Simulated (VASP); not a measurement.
# TiAl3 (I4/mmm) in VASP: settings compared

The runs below take TiAl3 through relaxation of cell and atoms, with PBE+D3(BJ), PBE+D4, revPBE.

Program: VASP 6.6.1. These are calculated values, not measurements. Logs are shortened: lines on timing, memory, paths and dates and some standing lists are left out, and cuts for length are marked.

## 1. The cell of the first run

Symmetry: I4/mmm, No. 139, tetragonal system. Conventional cell: a = 3.822 Å, b = 3.822 Å, c = 8.561 Å, α = 90.00°, β = 90.00°, γ = 90.00°. Ti (site symmetry 4/mmm) has 12 Al at 2.70 to 2.87 Å within 3.6 Å. Within 3.6 Å of Al (site symmetry -4m2) lie 8 Al at 2.70 to 2.87 Å and 4 Ti at 2.87 Å. Al (site symmetry 4/mmm) has 4 Ti at 2.70 Å and 8 Al at 2.87 Å within 3.6 Å.

## 2. Relaxation of cell and atoms, PBE+D3(BJ)

INCAR reads:

```
SYSTEM = TiAl3
  ALGO = Fast
  EDIFF = 1E-6
  EDIFFG = -0.01
  ENCUT = 600
  GGA = PE
  IBRION = 2
  ISIF = 3
  ISMEAR = -1
  IVDW = 12
  LASPH = .TRUE.
  LCHARG = .FALSE.
  LREAL = .FALSE.
  LWAVE = .FALSE.
  NELM = 60
  NSW = 60
  PREC = Accurate
  SIGMA = 0.05
```

KPOINTS reads:

```
k-points
0
G
  10 10 10
  0 0 0
```

POSCAR reads:

```
TiAl3
1.0
   -1.9111067713      1.9111067713      4.2806687947
    1.9111067713     -1.9111067713      4.2806687947
    1.9111067713      1.9111067713     -4.2806687947
Ti Al
1 3
Direct
    0.0000000000      0.0000000000      0.0000000000
    0.2500000000      0.7500000000      0.5000000000
    0.7500000000      0.2500000000      0.5000000000
    0.5000000000      0.5000000000      0.0000000000
```

Potentials or basis: VASP PAW PBE potentials, release 64 (Ti_sv, Al).

Started as:

```bash
$ cat potpaw_PBE.64/Ti_sv/POTCAR potpaw_PBE.64/Al/POTCAR > POTCAR
$ mpirun -np 1 vasp_std > vasp.out
```

OUTCAR:

```text
SYSTEM = TiAl3
   EDIFF = 1E-6
   EDIFFG = -0.01
   ENCUT = 600
   GGA = PE
   IBRION = 2
   ISIF = 3
   ISMEAR = -1
   IVDW = 12
   LASPH = .TRUE.
   LREAL = .FALSE.
   NELM = 60
   NSW = 60
   PREC = Accurate
 IVDW          = 12

 ion  position               nearest neighbor table
   1  0.000  0.000  0.000-   4 2.70   4 2.70   4 2.70   4 2.70   3 2.87   2 2.87   3 2.87   2 2.87
                             3 2.87   3 2.87   2 2.87   2 2.87
   2  0.250  0.750  0.500-   3 2.70   3 2.70   3 2.70   3 2.70   4 2.87   1 2.87   4 2.87   4 2.87
                             1 2.87   1 2.87   4 2.87   1 2.87
   3  0.750  0.250  0.500-   2 2.70   2 2.70   2 2.70   2 2.70   4 2.87   1 2.87   4 2.87   1 2.87
                             4 2.87   4 2.87   1 2.87   1 2.87
   4  0.500  0.500  0.000-   1 2.70   1 2.70   1 2.70   1 2.70   3 2.87   2 2.87   3 2.87   3 2.87
                             2 2.87   2 2.87   3 2.87   2 2.87

  LATTYP: Found a body centered tetragonal cell.
 ALAT       =     3.8222135426
 C/A-ratio  =     2.2398899208

  Lattice vectors:

 A1 = (  -1.9111067713,   1.9111067713,   4.2806687947)
 A2 = (   1.9111067713,  -1.9111067713,   4.2806687947)
 A3 = (   1.9111067713,   1.9111067713,  -4.2806687947)

Analysis of symmetry for initial positions (statically):
=====================================================================
 Subroutine PRICEL returns:
 Original cell was already a primitive cell.

 Routine SETGRP: Setting up the symmetry group for a
 body centered tetragonal supercell.

 Subroutine GETGRP returns: Found 16 space group operations
 (whereof 16 operations were pure point group operations)
 out of a pool of 16 trial point group operations.

The static configuration has the point symmetry D_4h.

Analysis of symmetry for dynamics (positions and initial velocities):
=====================================================================
 Subroutine PRICEL returns:
 Original cell was already a primitive cell.

 Routine SETGRP: Setting up the symmetry group for a
 body centered tetragonal supercell.

 Subroutine GETGRP returns: Found 16 space group operations
 (whereof 16 operations were pure point group operations)
 out of a pool of 16 trial point group operations.

The dynamic configuration has the point symmetry D_4h.

 Subroutine INISYM returns: Found 16 space group operations
 (whereof 16 operations are pure point group operations),
 and found     1 'primitive' translations

----------------------------------------------------------------------------------------

                                     Primitive cell

  volume of cell :      62.5376

  direct lattice vectors                    reciprocal lattice vectors
    -1.911106771  1.911106771  4.280668795     0.000000000  0.261628501  0.116804178
     1.911106771 -1.911106771  4.280668795     0.261628501  0.000000000  0.116804178
     1.911106771  1.911106771 -4.280668795     0.261628501  0.261628501  0.000000000

  length of vectors
     5.062487878  5.062487878  5.062487878     0.286518217  0.286518217  0.369998575

  position of ions in fractional coordinates (direct lattice)
     0.000000000  0.000000000  0.000000000
     0.250000000  0.750000000  0.500000000
     0.750000000  0.250000000  0.500000000
     0.500000000  0.500000000  0.000000000

  ion indices of the primitive-cell ions
   primitive index   ion index
                 1           1
                 2           2
                 3           3
                 4           4

----------------------------------------------------------------------------------------

 KPOINTS: k-points

Automatic generation of k-mesh.
 Grid dimensions read from file:
 generate k-points for:   10   10   10

 Generating k-lattice:

  Cartesian coordinates                     Fractional coordinates (reciprocal lattice)
     0.000000000  0.026162850  0.011680418     0.100000000  0.000000000  0.000000000
     0.026162850  0.000000000  0.011680418     0.000000000  0.100000000  0.000000000
     0.026162850  0.026162850  0.000000000     0.000000000  0.000000000  0.100000000

  Length of vectors
     0.028651822  0.028651822  0.036999857

  Shift w.r.t. Gamma in fractional coordinates (k-lattice)
     0.000000000  0.000000000  0.000000000

 Subroutine IBZKPT returns following result:
 ===========================================

 Found    102 irreducible k-points:

 Following reciprocal coordinates:
            Coordinates               Weight
  0.000000  0.000000  0.000000      1.000000
  0.100000  0.000000 -0.000000      8.000000
  0.200000  0.000000 -0.000000      8.000000
  0.300000  0.000000 -0.000000      8.000000
  0.400000  0.000000  0.000000      8.000000
  0.500000  0.000000 -0.000000      4.000000
[... 16 lines left out ...]
  0.300000  0.300000  0.000000      8.000000
  0.400000  0.300000 -0.000000     16.000000
 [... further k-points ...]
   k-points           NKPTS =    102   k-points in BZ     NKDIM =    102   number of bands    NBANDS=     14
   number of dos      NEDOS =    301   number of ions     NIONS =      4
   total plane-waves  NPLWV =  64000
   dimension x,y,z NGX =    40 NGY =   40 NGZ =   40
   dimension x,y,z NGXF=    80 NGYF=   80 NGZF=   80
   ions per type =               1   3
   NGX,Y,Z   is equivalent  to a cutoff of  13.14, 13.14, 13.14 a.u.
   NGXF,Y,Z  is equivalent  to a cutoff of  26.27, 26.27, 26.27 a.u.
 SYSTEM =  TiAl3
   PREC   = accura    normal or accurate (medium, high low for compatibility)
   ISTART =      0    job   : 0-new  1-cont  2-samecut
   ICHARG =      2    charge: 1-file 2-atom 10-const
   ISPIN  =      1    spin polarized calculation?
   LNONCOLLINEAR =      F non collinear calculations
   LSORBIT =      F    spin-orbit coupling
   LASPH  =      T    aspherical Exc in radial PAW
   ENCUT  =  600.0 eV  44.10 Ry    6.64 a.u.  10.11 10.11 10.11*2*pi/ulx,y,z
   NELM   =     60;   NELMIN=  2; NELMDL= -5     # of ELM steps
   EDIFF  = 0.1E-05   stopping-criterion for ELM
   LREAL  =      F    real-space projection
   EDIFFG = -.1E-01   stopping-criterion for IOM
   NSW    =     60    number of steps for IOM
   IBRION =      2    ionic relax: 0-MD 1-quasi-New 2-CG
   NFREE  =      1    steps in history (QN), initial steepest desc. (CG)
   ISIF   =      3    stress and relaxation
   ISYM   =      2    0-nonsym 1-usesym 2-fastsym
   POTIM  = 0.5000    time-step for ionic-motion
   TEBEG  =    0.0;   TEEND  =   0.0 temperature during run
   PSTRESS=    0.0 pullay stress
   NELECT =      21.0000    total number of electrons
   NUPDOWN=      -1.0000    fix difference up-down
   EMIN   =  10.00;   EMAX   =-10.00  energy-range for DOS
   EFERMI =   0.00;   METHOD = LEGACY
   ISMEAR =    -1;   SIGMA  =   0.05  broadening in eV -4-tet -1-fermi 0-gaus
   EFERMI_NEDOS =   21; number of points for ismear=-14 and -15
   IALGO  =     68    algorithm
   IMIX   =      4    mixing-type and parameters
     AMIX     =   0.40;   BMIX     =  1.00
     AMIX_MAG =   1.60;   BMIX_MAG =  1.00
  volume/ion in A,a.u.               =      15.63       105.51
  Fermi-wavevector in a.u.,A,eV,Ry     =   1.137891  2.150303 17.616776  1.294796
  Thomas-Fermi vector in A             =   2.274596
   LORBIT       =      0    0 simple, 1 ext, 2 COOP (PROOUT), +10 PAW based schemes
   GGA     = PE    functional components
   LHFCALC =     F    Hartree Fock is set to
   AEXX    =    0.0000 exact exchange contribution
   IVDW    =    12    specifies the selected vdW correction
   LEPSILON=     F    determine dielectric tensor
   LRPA    =     F    only Hartree local field effects (RPA)
 conjugate gradient relaxation of ions
 non-spin polarized calculation
 RMM-DIIS sequential band-by-band and
  energy-cutoff  :      600.00
  volume of cell :       62.54
 maximum number of plane-waves:      2122
   NGX = 21   NGY = 21   NGZ = 21

--------------------------------------- Ionic step        1  -------------------------------------------

 number of electron      20.9999999 magnetization

 Free energy of the ion-electron system (eV)
  ---------------------------------------------------
  ext. energy  EPLUGINS =         0.00000000
  ---------------------------------------------------
  free energy    TOTEN  =       -20.66161203 eV

  energy without entropy =      -20.64816812  energy(sigma->0) =      -20.65489007

------------------------ aborting loop because EDIFF is reached ----------------------------------------

 Edisp (eV)   -1.69992

 E8    (eV) :    -0.7756

  FORCE on cell =-STRESS in cart. coord.  units (eV):
  Direction    XX          YY          ZZ          XY          YZ          ZX
  --------------------------------------------------------------------------------------
  -------------------------------------------------------------------------------------
  Total      -0.93769    -0.93769    -1.00550     0.00000     0.00000     0.00000
  in kB     -24.02318   -24.02318   -25.76043     0.00000     0.00000     0.00000
  external pressure =      -24.60 kB  Pullay stress =        0.00 kB
[... 149 lines left out ...]
  energy  without entropy=      -22.3593021942  energy(sigma->0) =      -22.36588668

--------------------------------------- Ionic step        5  -------------------------------------------

 number of electron      20.9999999 magnetization

 Free energy of the ion-electron system (eV)
  ---------------------------------------------------
  ext. energy  EPLUGINS =         0.00000000
  ---------------------------------------------------
  free energy    TOTEN  =       -20.63300381 eV

  energy without entropy =      -20.61984179  energy(sigma->0) =      -20.62642280

 E-fermi :   8.5858     XC(G=0): -10.8832

 val. band max:        8.5420131744   @ k =  -0.1000   0.3000   0.1000
 cond. band min:       8.5884738531   @ k =   0.2000   0.0000  -0.0000
 fundamental gap:      0.0464606787
 Fermi energy:         8.5858086153

 k-point     1 :       0.0000    0.0000    0.0000
  band No.  band energies     occupation
      1     -47.7946      2.00000
      2     -24.1181      2.00000
      3     -24.1181      2.00000
      4     -24.0392      2.00000
      5      -1.6550      2.00000
      6       5.7172      2.00000
      7       5.9330      2.00000
      8       7.1313      2.00000
      9       7.3300      2.00000
     10       7.3300      2.00000
     11       9.4424      0.00000
     12      10.3760      0.00000
     13      10.3760      0.00000
     14      10.8317      0.00000
[... 375 lines left out ...]
 k-point    24 :       0.4000    0.3000   -0.0000
  band No.  band energies     occupation
      1     -47.7923      2.00000
      2     -24.1434      2.00000
      3     -24.1352      2.00000
      4     -24.0363      2.00000
      5       1.6797      2.00000
      6       2.8114      2.00000
      7       4.1290      2.00000
      8       5.2810      2.00000
      9       6.7307      2.00000
     10       7.4361      2.00000
     11       8.1210      1.99982
     12       9.9496      0.00000
     13      10.3892      0.00000
     14      10.9893      0.00000

 [... further k-points ...]

------------------------ aborting loop because EDIFF is reached ----------------------------------------

 Edisp (eV)   -1.73949

 E8    (eV) :    -0.7940

  FORCE on cell =-STRESS in cart. coord.  units (eV):
  Direction    XX          YY          ZZ          XY          YZ          ZX
  --------------------------------------------------------------------------------------
  -------------------------------------------------------------------------------------
  Total      -0.01105    -0.01105    -0.03109     0.00000     0.00000     0.00000
  in kB      -0.28939    -0.28939    -0.81419     0.00000     0.00000     0.00000
  external pressure =       -0.46 kB  Pullay stress =        0.00 kB
[... 19 lines left out ...]
  FREE ENERGIE OF THE ION-ELECTRON SYSTEM (eV)
  ---------------------------------------------------
  free  energy   TOTEN  =       -22.3724969884 eV

  energy  without entropy=      -22.3593349648  energy(sigma->0) =      -22.36591598

 reached required accuracy - stopping structural energy minimisation
```

Run time: 17 min. Hardware: 1 thread of Intel Xeon Platinum 8488C (Sapphire Rapids), shared host; peak memory 0.35 GiB.

Results:

* Free energy: -22.3725 eV
* Relaxed volume: 15.29 Å³/atom
* Relaxed cell: a = 5.023 Å, b = 5.023 Å, c = 5.023 Å, α = 135.60°, β = 135.60°, γ = 64.61°
* Space group after relaxing (to 0.1 Å): I4/mmm (No. 139)
* Energy gained by relaxing: 2.7 meV/atom
* Ionic steps: 5
* Pressure after relaxing: 0.0 GPa
* Band gap on the k mesh: zero (an odd number of electrons rules out a gap without spin polarisation)
* Dispersion energy per atom: -0.435 eV

The path:
```
step  energy change (eV)  largest force (eV/Å)  pressure (GPa)  volume (Å³)
   1              0.0000                0.0000           -2.46        62.54
   2             -0.0075                0.0000            1.47        60.39
   3             -0.0109                0.0000            0.02        61.15
   4             -0.0109                0.0000           -0.03        61.17
   5             -0.0110                0.0000           -0.05        61.17
```

Final structure:
```cif
data_structure
_symmetry_space_group_name_H-M 'P 1'
_symmetry_Int_Tables_number 1
_cell_length_a 5.0227
_cell_length_b 5.0227
_cell_length_c 5.0227
_cell_angle_alpha 135.596
_cell_angle_beta 135.596
_cell_angle_gamma 64.606
_cell_volume 61.17
loop_
_atom_site_label
_atom_site_type_symbol
_atom_site_fract_x
_atom_site_fract_y
_atom_site_fract_z
_atom_site_occupancy
Ti1 Ti 0.00000 0.00000 0.00000 1
Al1 Al 0.25000 0.75000 0.50000 1
Al2 Al 0.75000 0.25000 0.50000 1
Al3 Al 0.50000 0.50000 0.00000 1
```

## 3. Relaxation of cell and atoms, PBE+D4

INCAR reads:

```
ALGO = Fast ; EDIFF = 1E-7
EDIFFG = -0.01 ; ENCUT = 600
GGA = PE ; IBRION = 2
ISIF = 3 ; ISMEAR = -1
IVDW = 13 ; LASPH = T
LCHARG = F ; LREAL = F
LWAVE = F ; NELM = 80
NSW = 60 ; PREC = Accurate
SIGMA = 0.05
```

KPOINTS reads:

```
k-points
0
Gamma
  10 10 10
```

POSCAR is that of step 2.

Potentials or basis: VASP PAW PBE potentials, release 64 (Ti_sv, Al).

Started as:

```bash
$ cat potpaw_PBE.64/Ti_sv/POTCAR potpaw_PBE.64/Al/POTCAR > POTCAR
$ mpirun -np 1 vasp_std > vasp.out
```

It took 17 min on 1 thread of Intel Xeon Platinum 8488C (Sapphire Rapids), shared host; peak memory 0.33 GiB.

Results (log left out):

```
Free energy                           : -21.9804 eV
Relaxed volume                        : 15.46 Å³/atom
Relaxed cell                          : a = 5.042 Å, b = 5.042 Å, c = 5.042 Å, α = 135.62°, β = 135.62°, γ = 64.56°
Space group after relaxing (to 0.1 Å) : I4/mmm (No. 139)
Energy gained by relaxing             : 0.7 meV/atom
Ionic steps                           : 3
Pressure after relaxing               : 0.0 GPa
Band gap on the k mesh                : zero (an odd number of electrons rules out a gap without spin polarisation)
Dispersion energy per atom            : -0.333 eV
```

Stress tensor (GPa, compression positive):
```
 0.07  0.00  0.00
 0.00  0.07  0.00
 0.00  0.00 -0.07
```

Step by step:
| step | energy change (eV) | largest force (eV/Å) | pressure (GPa) | volume (Å³) |
| --- | --- | --- | --- | --- |
| 1 | 0.0000 | 0.0000 | -1.23 | 62.54 |
| 2 | -0.0020 | 0.0000 | 0.71 | 61.46 |
| 3 | -0.0028 | 0.0000 | 0.02 | 61.83 |

Final structure:
```cif
data_structure
_symmetry_space_group_name_H-M 'P 1'
_symmetry_Int_Tables_number 1
_cell_length_a 5.0422
_cell_length_b 5.0422
_cell_length_c 5.0422
_cell_angle_alpha 135.623
_cell_angle_beta 135.623
_cell_angle_gamma 64.564
_cell_volume 61.83
loop_
_atom_site_label
_atom_site_type_symbol
_atom_site_fract_x
_atom_site_fract_y
_atom_site_fract_z
_atom_site_occupancy
Ti1 Ti 0.00000 0.00000 0.00000 1
Al1 Al 0.25000 0.75000 0.50000 1
Al2 Al 0.75000 0.25000 0.50000 1
Al3 Al 0.50000 0.50000 0.00000 1
```

Levels at points of the mesh, in eV from the Fermi level:
| k point | band 8 | band 9 | band 10 | band 11 | band 12 | band 13 | band 14 |
| --- | --- | --- | --- | --- | --- | --- | --- |
| (0.00, 0.00, 0.00) | -1.43 | -1.24 | -1.24 | 0.85 | 1.77 | 1.77 | 2.24 |
| (0.50, 0.00, 0.00) | -2.95 | -1.07 | -0.26 | 0.52 | 1.86 | 2.11 | 2.81 |
| (0.50, 0.50, 0.00) | -3.80 | -2.72 | -2.21 | -1.00 | 1.81 | 2.00 | 2.73 |
| (0.50, 0.50, 0.50) | -0.92 | -0.92 | -0.24 | 0.72 | 0.72 | 0.97 | 3.11 |

## 4. Relaxation of cell and atoms, revPBE

INCAR reads:

```
ALGO = Fast ; EDIFF = 1E-6
EDIFFG = -0.01 ; ENCUT = 600
GGA = RE ; IBRION = 2
ISIF = 3 ; ISMEAR = -1
LASPH = True ; LCHARG = False
LREAL = False ; LWAVE = False
NELM = 80 ; NSW = 60
PREC = Accurate ; SIGMA = 0.05
```

KPOINTS is that of step 3.

POSCAR is that of step 3.

Started as:

```bash
$ cat potpaw_PBE.64/Ti_sv/POTCAR potpaw_PBE.64/Al/POTCAR > POTCAR
$ mpirun -np 1 vasp_std > vasp.out
```

Run time: 29 min. Hardware: 1 thread of Oxide Virtual Turin-like, shared host; peak memory 0.29 GiB.

The run converged. Its results:

| Property | Result |
| --- | --- |
| Free energy | -19.7508 eV |
| Relaxed volume | 16.17 Å³/atom |
| Relaxed cell | a = 5.118 Å, b = 5.118 Å, c = 5.118 Å, α = 135.61°, β = 135.61°, γ = 64.59° |
| Space group after relaxing (to 0.1 Å) | I4/mmm (No. 139) |
| Energy gained by relaxing | 6.2 meV/atom |
| Ionic steps | 3 |
| Pressure after relaxing | 0.0 GPa |
| Band gap on the k mesh | zero (an odd number of electrons rules out a gap without spin polarisation) |

The path:
| step | energy change (eV) | largest force (eV/Å) | pressure (GPa) | volume (Å³) |
| --- | --- | --- | --- | --- |
| 1 | 0.0000 | 0.0000 | 3.82 | 62.54 |
| 2 | -0.0170 | 0.0000 | -1.90 | 65.98 |
| 3 | -0.0247 | 0.0000 | 0.02 | 64.69 |

Final structure:
```
Ti Al
1.0
    -1.93348    1.93348    4.32625
     1.93348   -1.93348    4.32625
     1.93348    1.93348   -4.32625
Ti Al
1 3
Cartesian
  0.0000 0.0000 0.0000
  1.9335 0.0000 2.1631
  0.0000 1.9335 2.1631
  0.0000 0.0000 4.3263
```

Levels at points of the mesh, in eV from the Fermi level:
| k point | band 9 | band 10 | band 11 | band 12 | band 13 | band 14 |
| --- | --- | --- | --- | --- | --- | --- |
| (0.00, 0.00, 0.00) | -1.20 | -1.20 | 0.81 | 1.67 | 1.67 | 2.21 |
| (0.50, 0.00, 0.00) | -1.04 | -0.23 | 0.50 | 1.76 | 2.03 | 3.09 |
| (0.50, 0.50, 0.00) | -2.70 | -2.18 | -0.95 | 1.71 | 1.90 | 2.74 |
| (0.50, 0.50, 0.50) | -0.94 | -0.22 | 0.70 | 0.70 | 0.92 | 3.02 |

Caveat: the PAW data sets were made with another functional, which shifts forces and pressure a little.

## 5. The runs side by side

```tsv
level	gap on the mesh (eV)	pressure (GPa)	relaxed volume (Å³/atom)
PBE+D3(BJ)	none	0.0	15.29
PBE+D4	none	0.0	15.46
revPBE	none	0.0	16.17
```

Alike in all rows: task relaxation of cell and atoms; potentials or basis VASP PAW PBE potentials, release 64 (Ti_sv, Al); no spin polarisation; cell relaxed; k mesh 10 × 10 × 10; cutoff (eV) 600; smearing fermi-dirac 0.05 eV.

Caveats: the PAW data sets were made with another functional, which shifts forces and pressure a little (at least some runs).

Absolute energies hang on the potentials; compare differences alone.

The gap in the log of VASP goes by the Fermi energy; the results here count the filled bands.